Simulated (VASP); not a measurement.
A run of VASP 6.6.1 is set up as follows.

INCAR

```
SYSTEM = PbS
ALGO = Normal ; DIPOL = 0.5 0.5 0.500
EDIFF = 1E-6 ; ENCUT = 400
GGA = PS ; GGA_COMPAT = .FALSE.
IDIPOL = 3 ; ISIF = 2
ISMEAR = 1 ; IVDW = 13
LASPH = .TRUE. ; LCHARG = .FALSE.
LDIPOL = .TRUE. ; LREAL = .FALSE.
LWAVE = .FALSE. ; NBANDS = 17
NELM = 120 ; NELMDL = -8
PREC = Accurate ; SIGMA = 0.05
```

Contents of KPOINTS:

```
k-points
0
G
  4 4 1
  0 0 0
```

File POSCAR:

```
PbS
1.0
    4.0896976867      0.0000000000      0.0000000000
    0.0000000000      3.7881670000      0.0000000000
    0.0000000000      0.0000000000     14.3611881809
Pb S
1 1
Direct
    0.0000000000      0.0000000000      0.4177927289
    0.9999999489      0.5000000000      0.5822072711
```

Potentials or basis: VASP PAW PBE potentials, release 64 (Pb_d, S).

Launch:

```sh
$ cat potpaw_PBE.64/Pb_d/POTCAR potpaw_PBE.64/S/POTCAR > POTCAR
$ mpirun -np 1 vasp_std > vasp.out
```

(1) Estimate the band gap on the k mesh.

(2) Predict the dispersion energy per atom.

(3) Estimate the largest force.

Answers

(1) zero (bands 10 and 11 overlap by 0.32 eV).

(2) -0.086 eV.

(3) 2.628 eV/Å.

Caveat: the k points lie up to 0.41 Å⁻¹ apart; the PAW data sets were made with another functional, which shifts forces and pressure a little; spin-orbit coupling is left out, which moves the levels of the heavy elements.

Run time: the PBEsol+D4 single point behind this (2 atoms in its input) needed 51 s of wall time on one MPI rank of Intel Xeon (Emerald Rapids). The host was shared, so the time is rough.
